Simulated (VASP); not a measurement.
# ScAlN2 (P4/mmm) in VASP: a series of runs

ScAlN2 is run at these levels: PBEsol, r2SCAN, PBE; tasks: single point.

Everything below comes from runs of VASP 6.6.1. Logs are shortened: lines on timing, memory, paths and dates and some standing lists are left out, and cuts for length are marked.

### Step 1. The cell of the first run

It takes space group P4/mmm (No. 123, tetragonal). The conventional cell has a = 3.045 Å, b = 3.045 Å, c = 4.319 Å, α = 90.00°, β = 90.00°, γ = 90.00°. Sc (site symmetry 4/mmm) has 6 N at 2.15 to 2.16 Å within 2.8 Å. N (site symmetry 4/mmm) has 4 Al at 2.15 Å and 2 Sc at 2.16 Å within 2.8 Å. Within 2.8 Å of N (site symmetry 4/mmm) lie 4 Sc at 2.15 Å and 2 Al at 2.16 Å. Al (site symmetry 4/mmm) has 6 N at 2.15 to 2.16 Å within 2.8 Å.

### Step 2. Single point, PBEsol

Input file INCAR:

```
SYSTEM = ScAlN2
PREC = Accurate
ENCUT = 600
EDIFF = 1E-6
ISMEAR = 0
SIGMA = 0.01
LREAL = .FALSE.
LASPH = .TRUE.
NELM = 120
ALGO = Normal
ISIF = 2
LWAVE = .FALSE.
LCHARG = .FALSE.
GGA = PS
NBANDS = 20
GGA_COMPAT = .FALSE.
```

Input file KPOINTS:

```
Automatic mesh
0
G
  4 4 4
  0 0 0
```

Input file POSCAR:

```
ScAlN2
1.0
    3.0446085499      0.0000000000      0.0000000000
    0.0000000000      3.0446085499      0.0000000000
    0.0000000000      0.0000000000      4.3189807773
Sc N Al
1 2 1
Direct
    0.0000000000      0.0000000000      0.0000000000
    0.0000000000      0.0000000000      0.5000000000
    0.5000000000      0.5000000000      0.0000000000
    0.5000000000      0.5000000000      0.5000000000
```

Potentials or basis: VASP PAW PBE potentials, release 64 (Sc_sv, N, Al).

Started as:

```console
$ cat potpaw_PBE.64/Sc_sv/POTCAR potpaw_PBE.64/N/POTCAR potpaw_PBE.64/Al/POTCAR > POTCAR
$ mpirun -np 1 vasp_std > vasp.out
```

OUTCAR:

```text
SYSTEM = ScAlN2
   PREC = Accurate
   ENCUT = 600
   EDIFF = 1E-6
   ISMEAR = 0
   LREAL = .FALSE.
   LASPH = .TRUE.
   NELM = 120
   ISIF = 2
   GGA = PS

 ion  position               nearest neighbor table
   1  0.000  0.000  0.000-   3 2.15   3 2.15   3 2.15   3 2.15   2 2.16   2 2.16   4 3.05   4 3.05
                             4 3.05   4 3.05   4 3.05   4 3.05   4 3.05   4 3.05
   2  0.000  0.000  0.500-   4 2.15   4 2.15   4 2.15   4 2.15   1 2.16   1 2.16
   3  0.500  0.500  0.000-   1 2.15   1 2.15   1 2.15   1 2.15   4 2.16   4 2.16
   4  0.500  0.500  0.500-   2 2.15   2 2.15   2 2.15   2 2.15   3 2.16   3 2.16   1 3.05   1 3.05
                             1 3.05   1 3.05   1 3.05   1 3.05   1 3.05   1 3.05

  LATTYP: Found a simple tetragonal cell.
 ALAT       =     3.0446085499
 C/A-ratio  =     1.4185668556

  Lattice vectors:

 A1 = (   3.0446085499,   0.0000000000,   0.0000000000)
 A2 = (   0.0000000000,   3.0446085499,   0.0000000000)
 A3 = (   0.0000000000,   0.0000000000,   4.3189807773)

Analysis of symmetry for initial positions (statically):
=====================================================================
 Subroutine PRICEL returns:
 Original cell was already a primitive cell.

 Routine SETGRP: Setting up the symmetry group for a
 simple tetragonal supercell.

 Subroutine GETGRP returns: Found 16 space group operations
 (whereof 16 operations were pure point group operations)
 out of a pool of 16 trial point group operations.

The static configuration has the point symmetry D_4h.

Analysis of symmetry for dynamics (positions and initial velocities):
=====================================================================
 Subroutine PRICEL returns:
 Original cell was already a primitive cell.

 Routine SETGRP: Setting up the symmetry group for a
 simple tetragonal supercell.

 Subroutine GETGRP returns: Found 16 space group operations
 (whereof 16 operations were pure point group operations)
 out of a pool of 16 trial point group operations.

The dynamic configuration has the point symmetry D_4h.

 Subroutine INISYM returns: Found 16 space group operations
 (whereof 16 operations are pure point group operations),
 and found     1 'primitive' translations

----------------------------------------------------------------------------------------

                                     Primitive cell

  volume of cell :      40.0354

  direct lattice vectors                    reciprocal lattice vectors
     3.044608550  0.000000000  0.000000000     0.328449449  0.000000000  0.000000000
     0.000000000  3.044608550  0.000000000     0.000000000  0.328449449  0.000000000
     0.000000000  0.000000000  4.318980777     0.000000000  0.000000000  0.231536108

  length of vectors
[... 83 lines left out ...]
   IBRION =     -1    ionic relax: 0-MD 1-quasi-New 2-CG
   NFREE  =      0    steps in history (QN), initial steepest desc. (CG)
   ISIF   =      2    stress and relaxation
   ISYM   =      2    0-nonsym 1-usesym 2-fastsym
   POTIM  = 0.5000    time-step for ionic-motion
   TEBEG  =    0.0;   TEEND  =   0.0 temperature during run
   PSTRESS=    0.0 pullay stress
   NELECT =      24.0000    total number of electrons
   NUPDOWN=      -1.0000    fix difference up-down
   EMIN   =  10.00;   EMAX   =-10.00  energy-range for DOS
   EFERMI =   0.00;   METHOD = LEGACY
   ISMEAR =     0;   SIGMA  =   0.01  broadening in eV -4-tet -1-fermi 0-gaus
   EFERMI_NEDOS =   21; number of points for ismear=-14 and -15
   IALGO  =     38    algorithm
   IMIX   =      4    mixing-type and parameters
     AMIX     =   0.40;   BMIX     =  1.00
     AMIX_MAG =   1.60;   BMIX_MAG =  1.00
  volume/ion in A,a.u.               =      10.01        67.54
  Fermi-wavevector in a.u.,A,eV,Ry     =   1.380375  2.608531 25.925030  1.905436
  Thomas-Fermi vector in A             =   2.505258
   LORBIT       =      0    0 simple, 1 ext, 2 COOP (PROOUT), +10 PAW based schemes
   GGA     = PS    functional components
   LHFCALC =     F    Hartree Fock is set to
   AEXX    =    0.0000 exact exchange contribution
   IVDW    =     0    specifies the selected vdW correction
   LEPSILON=     F    determine dielectric tensor
   LRPA    =     F    only Hartree local field effects (RPA)
 non-spin polarized calculation
 Gauss-broadening in eV      SIGMA  =   0.01
  energy-cutoff  :      600.00
  volume of cell :       40.04
 maximum number of plane-waves:      1368
   NGX = 13   NGY = 13   NGZ = 17

 number of electron      24.0000006 magnetization

 Free energy of the ion-electron system (eV)
  ---------------------------------------------------
  ext. energy  EPLUGINS =         0.00000000
  ---------------------------------------------------
  free energy    TOTEN  =       -33.94129310 eV

  energy without entropy =      -33.94129310  energy(sigma->0) =      -33.94129310

 E-fermi :   7.5478     XC(G=0): -12.1924

 val. band max:        7.4465587548   @ k =   0.0000   0.0000   0.0000
 cond. band min:       7.9838821026   @ k =   0.0000   0.0000   0.0000
 fundamental gap:      0.5373233478
 Fermi energy:         7.5477823803

 k-point     1 :       0.0000    0.0000    0.0000
  band No.  band energies     occupation
      1     -40.1330      2.00000
      2     -19.0416      2.00000
      3     -18.7378      2.00000
      4     -18.7378      2.00000
      5      -8.2180      2.00000
      6      -5.7921      2.00000
[... 403 lines left out ...]
     19      16.6870      0.00000
     20      16.6924      0.00000

------------------------ aborting loop because EDIFF is reached ----------------------------------------

  FORCE on cell =-STRESS in cart. coord.  units (eV):
  Direction    XX          YY          ZZ          XY          YZ          ZX
  --------------------------------------------------------------------------------------
  -------------------------------------------------------------------------------------
  Total       -0.2098161     -0.2098161     -0.4293578      0.0000000      0.0000000      0.0000000
  in kB       -8.3966340     -8.3966340    -17.1824770      0.0000000      0.0000000      0.0000000
  external PRESSURE =     -11.3252483 kB  Pullay stress =       0.0000000 kB

 VOLUME and BASIS-vectors are now :
 -----------------------------------------------------------------------------
  energy-cutoff  :      600.00
  volume of cell :       40.04
      direct lattice vectors                 reciprocal lattice vectors
     3.044608550  0.000000000  0.000000000     0.328449449  0.000000000  0.000000000
     0.000000000  3.044608550  0.000000000     0.000000000  0.328449449  0.000000000
     0.000000000  0.000000000  4.318980777     0.000000000  0.000000000  0.231536108

 POSITION                                       TOTAL-FORCE (eV/Angst)
 -----------------------------------------------------------------------------------
      0.00000      0.00000      0.00000         0.000000      0.000000      0.000000
      0.00000      0.00000      2.15949         0.000000      0.000000      0.000000
      1.52230      1.52230      0.00000         0.000000      0.000000      0.000000
      1.52230      1.52230      2.15949         0.000000      0.000000      0.000000
 -----------------------------------------------------------------------------------
    total drift:                                0.000000     -0.000000     -0.000000

  FREE ENERGIE OF THE ION-ELECTRON SYSTEM (eV)
  ---------------------------------------------------
  free  energy   TOTEN  =       -33.9412931018 eV

  energy  without entropy=      -33.9412931018  energy(sigma->0) =      -33.94129310
```

OSZICAR:

```text
N       E                     dE             d eps       ncg     rms          rms(c)
DAV:   1     0.217455900527E+03    0.21746E+03   -0.12095E+04   736   0.140E+03
DAV:   2    -0.181043815448E+02   -0.23556E+03   -0.22867E+03   760   0.394E+02
DAV:   3    -0.390864978241E+02   -0.20982E+02   -0.19842E+02  1048   0.112E+02
DAV:   4    -0.397851539663E+02   -0.69866E+00   -0.69596E+00  1060   0.199E+01
DAV:   5    -0.397923620779E+02   -0.72081E-02   -0.72035E-02   972   0.203E+00    0.184E+01
DAV:   6    -0.340595301980E+02    0.57328E+01   -0.23323E+01  1168   0.433E+01    0.782E+00
DAV:   7    -0.340122329658E+02    0.47297E-01   -0.11035E+00   960   0.800E+00    0.526E+00
DAV:   8    -0.339490151403E+02    0.63218E-01   -0.23163E-01  1120   0.453E+00    0.109E+00
DAV:   9    -0.339417999012E+02    0.72152E-02   -0.18135E-02   944   0.954E-01    0.387E-01
DAV:  10    -0.339414234719E+02    0.37643E-03   -0.69367E-03  1140   0.826E-01    0.161E-01
DAV:  11    -0.339412923818E+02    0.13109E-03   -0.61875E-04  1128   0.238E-01    0.397E-02
DAV:  12    -0.339412947432E+02   -0.23614E-05   -0.31800E-05   992   0.470E-02    0.165E-02
DAV:  13    -0.339412931949E+02    0.15483E-05   -0.98947E-06   924   0.219E-02    0.307E-03
DAV:  14    -0.339412931018E+02    0.93132E-07   -0.55112E-07   496   0.731E-03
   1 F= -.33941293E+02 E0= -.33941293E+02  d E =-.559109E-48
```

stdout:

```text
POSCAR found type information on POSCAR ScN Al
 POSCAR found :  3 types and       4 ions
 scaLAPACK will be used
 -----------------------------------------------------------------------------
|                                                                             |
|                                                                             |
|     You enforced a specific xc type in the INCAR file but a different       |
|     I HOPE YOU KNOW WHAT YOU ARE DOING!                                     |
|                                                                             |
 -----------------------------------------------------------------------------

 LDA part: xc-table for (Slater+PW92), standard interpolation
 POSCAR, INCAR and KPOINTS ok, starting setup
 FFT: planning ... GRIDC
 FFT: planning ... GRID_SOFT
 FFT: planning ... GRID
 WAVECAR not read
 entering main loop
```

Run time: 9.6 s. Hardware: 1 thread of Intel Xeon Platinum 8559C (Emerald Rapids), shared host; peak memory 0.15 GiB.

What came out:

| Property | Result |
| --- | --- |
| Free energy | -33.9413 eV |
| Pressure | -1.1 GPa |
| Band gap on the k mesh | 0.54 eV |

Stress tensor (GPa, compression positive):
```
-0.84  0.00  0.00
 0.00 -0.84  0.00
 0.00  0.00 -1.72
```

Levels at points of the mesh, in eV from the valence-band top:
```csv
k point,band 10,band 11,band 12,band 13,band 14,band 15
"(0.00, 0.00, 0.00)",-0.05,0.00,0.00,0.54,2.37,3.82
"(0.50, 0.00, 0.00)",-2.94,-1.70,-1.29,4.39,4.65,5.23
"(0.50, 0.50, 0.00)",-1.26,-1.26,-0.77,1.06,1.06,2.09
"(0.00, 0.00, 0.50)",-2.27,-0.48,-0.48,0.82,4.66,5.22
"(0.50, 0.00, 0.50)",-2.89,-1.67,-1.50,4.71,5.12,5.45
"(0.50, 0.50, 0.50)",-2.88,-2.29,-2.29,3.87,3.87,5.53
```

Caveat: the k points lie up to 0.52 Å⁻¹ apart; the PAW data sets were made with another functional, which shifts forces and pressure a little.

### Step 3. Single point, r2SCAN

POSCAR is that of step 2.

Input file INCAR.step1:

```
ALGO = Normal
EDIFF = 1E-5
ENCUT = 660
GGA = PE
GGA_COMPAT = F
ISMEAR = 0
LASPH = T
LCHARG = F
LREAL = F
LWAVE = T
NBANDS = 20
NELM = 120
PREC = Accurate
SIGMA = 0.01
```

Input file INCAR.step2:

```
ALGO = Normal
EDIFF = 1E-6
ENCUT = 660
GGA_COMPAT = F
ISIF = 2
ISMEAR = 0
ISTART = 1
LASPH = T
LCHARG = F
LMIXTAU = T
LREAL = F
LWAVE = F
METAGGA = R2SCAN
NBANDS = 20
NELM = 120
PREC = Accurate
SIGMA = 0.01
```

Input file KPOINTS:

```
k-points
0
Gamma
  4 4 4
```

Potentials or basis: VASP PAW PBE potentials, release 64 (Sc_sv, N, Al).

Started as:

```console
$ cat potpaw_PBE.64/Sc_sv/POTCAR potpaw_PBE.64/N/POTCAR potpaw_PBE.64/Al/POTCAR > POTCAR
$ cp INCAR.step1 INCAR
$ mpirun -np 1 vasp_std > vasp.out
$ cp INCAR.step2 INCAR
$ mpirun -np 1 vasp_std > vasp.out
```

Run time: 45 s. Hardware: 1 thread of Intel Xeon Platinum 8559C (Emerald Rapids), shared host; peak memory 0.18 GiB.

The run converged. Its results:

| Property | Result |
| --- | --- |
| Free energy | -42.8533 eV |
| Pressure | 1.4 GPa |
| Band gap on the k mesh | 1.10 eV |

Stress tensor (GPa, compression positive):
```
1.78 0.00 0.00
0.00 1.78 0.00
0.00 0.00 0.57
```

Levels at points of the mesh, in eV from the valence-band top:
| k point | band 10 | band 11 | band 12 | band 13 | band 14 | band 15 |
| --- | --- | --- | --- | --- | --- | --- |
| (0.00, 0.00, 0.00) | -0.05 | 0.00 | 0.00 | 1.10 | 3.06 | 4.37 |
| (0.50, 0.00, 0.00) | -3.00 | -1.72 | -1.34 | 4.96 | 5.23 | 5.77 |
| (0.50, 0.50, 0.00) | -1.28 | -1.28 | -0.82 | 1.66 | 1.66 | 2.85 |
| (0.00, 0.00, 0.50) | -2.28 | -0.50 | -0.50 | 1.37 | 5.06 | 5.78 |
| (0.50, 0.00, 0.50) | -2.96 | -1.70 | -1.54 | 5.47 | 5.74 | 5.99 |
| (0.50, 0.50, 0.50) | -2.95 | -2.28 | -2.28 | 4.43 | 4.43 | 6.38 |

Caveat: the k points lie up to 0.52 Å⁻¹ apart; the PAW data sets were made with another functional, which shifts forces and pressure a little.

### Step 4. Single point, PBE

Input file INCAR:

```
ALGO = Normal
EDIFF = 1E-6
ENCUT = 600
GGA = PE
GGA_COMPAT = False
ISIF = 2
ISMEAR = 0
LASPH = True
LCHARG = True
LELF = True
LREAL = False
LVHAR = True
LWAVE = False
NBANDS = 20
NELM = 120
PREC = Accurate
SIGMA = 0.01
```

Input file KPOINTS:

```
k-points
0
Gamma
  6 6 4
```

POSCAR is that of step 3.

Potentials or basis: VASP PAW PBE potentials, release 64 (Sc_sv, N, Al).

Started as:

```console
$ cat potpaw_PBE.64/Sc_sv/POTCAR potpaw_PBE.64/N/POTCAR potpaw_PBE.64/Al/POTCAR > POTCAR
$ mpirun -np 1 vasp_std > vasp.out
```

OUTCAR:

```text
EDIFF = 1E-6
   ENCUT = 600
   GGA = PE
   ISIF = 2
   ISMEAR = 0
   LASPH = True
   LREAL = False
   NELM = 120
   PREC = Accurate

 ion  position               nearest neighbor table
   1  0.000  0.000  0.000-   3 2.15   3 2.15   3 2.15   3 2.15   2 2.16   2 2.16   4 3.05   4 3.05
                             4 3.05   4 3.05   4 3.05   4 3.05   4 3.05   4 3.05
   2  0.000  0.000  0.500-   4 2.15   4 2.15   4 2.15   4 2.15   1 2.16   1 2.16
   3  0.500  0.500  0.000-   1 2.15   1 2.15   1 2.15   1 2.15   4 2.16   4 2.16
[... 749 lines left out ...]

 [... further k-points ...]
[... 5 lines left out ...]
  --------------------------------------------------------------------------------------
  -------------------------------------------------------------------------------------
  Total        1.0406644      1.0406644      1.0878345      0.0000000     -0.0000000      0.0000000
  in kB       41.6463622     41.6463622     43.5340651      0.0000000     -0.0000000      0.0000000
  external PRESSURE =      42.2755965 kB  Pullay stress =       0.0000000 kB

 VOLUME and BASIS-vectors are now :
 -----------------------------------------------------------------------------
  energy-cutoff  :      600.00
  volume of cell :       40.04
      direct lattice vectors                 reciprocal lattice vectors
     3.044608550  0.000000000  0.000000000     0.328449449  0.000000000  0.000000000
     0.000000000  3.044608550  0.000000000     0.000000000  0.328449449  0.000000000
     0.000000000  0.000000000  4.318980777     0.000000000  0.000000000  0.231536108

 POSITION                                       TOTAL-FORCE (eV/Angst)
 -----------------------------------------------------------------------------------
      0.00000      0.00000      0.00000         0.000000      0.000000      0.000000
      0.00000      0.00000      2.15949         0.000000      0.000000      0.000000
      1.52230      1.52230      0.00000         0.000000      0.000000      0.000000
      1.52230      1.52230      2.15949         0.000000      0.000000      0.000000
 -----------------------------------------------------------------------------------
    total drift:                                0.000000     -0.000000     -0.000000

  FREE ENERGIE OF THE ION-ELECTRON SYSTEM (eV)
  ---------------------------------------------------
  free  energy   TOTEN  =       -32.1651987592 eV

  energy  without entropy=      -32.1651987592  energy(sigma->0) =      -32.16519876
```

It took 14 s on 1 thread of Intel Xeon Platinum 8559C (Emerald Rapids), shared host; peak memory 0.17 GiB.

Results:

```yaml
Free_energy: -32.1652 eV
Pressure: 4.2 GPa
Band_gap_on_the_k_mesh: 0.68 eV
```

Stress tensor (GPa, compression positive):
```
4.16 0.00 0.00
0.00 4.16 0.00
0.00 0.00 4.35
```

Levels at points of the mesh, in eV from the valence-band top:
| k point | band 8 | band 9 | band 10 | band 11 | band 12 | band 13 | band 14 | band 15 | band 16 | band 17 |
| --- | --- | --- | --- | --- | --- | --- | --- | --- | --- | --- |
| (0.00, 0.00, 0.00) | -2.13 | -2.13 | -0.04 | 0.00 | 0.00 | 0.68 | 2.37 | 3.90 | 3.90 | 4.67 |
| (0.50, 0.00, 0.00) | -4.59 | -4.47 | -2.90 | -1.67 | -1.28 | 4.46 | 4.71 | 5.28 | 6.48 | 6.64 |
| (0.50, 0.50, 0.00) | -5.56 | -3.02 | -1.24 | -1.24 | -0.76 | 1.20 | 1.20 | 2.12 | 5.78 | 6.27 |
| (0.00, 0.00, 0.50) | -4.03 | -2.24 | -2.24 | -0.47 | -0.47 | 0.95 | 4.70 | 5.24 | 5.28 | 5.28 |
| (0.50, 0.00, 0.50) | -5.00 | -2.95 | -2.86 | -1.64 | -1.48 | 4.80 | 5.18 | 5.50 | 5.50 | 5.64 |
| (0.50, 0.50, 0.50) | -5.68 | -4.17 | -2.84 | -2.25 | -2.25 | 3.95 | 3.95 | 5.56 | 6.28 | 6.79 |

Caveat: the cell stands under pressure. A k mesh can miss the band edges.

### Step 5. The runs side by side

| level | k mesh | cutoff (eV) | gap on the mesh (eV) | pressure (GPa) |
| --- | --- | --- | --- | --- |
| PBEsol | 4 × 4 × 4 | 600 | 0.54 | -1.1 |
| r2SCAN | 4 × 4 × 4 | 660 | 1.10 | 1.4 |
| PBE | 6 × 6 × 4 | 600 | 0.68 | 4.2 |

Alike in all rows: task single point; potentials or basis VASP PAW PBE potentials, release 64 (Sc_sv, N, Al); no spin polarisation; cell as given; smearing gaussian 0.01 eV.

Caveats: some runs use coarse meshes; the PAW data sets were made with another functional, which shifts forces and pressure a little (at least some runs); the cell stands under pressure (at least some runs).

Total energies depend on the potentials used, so only differences within one code and one set of settings carry meaning.
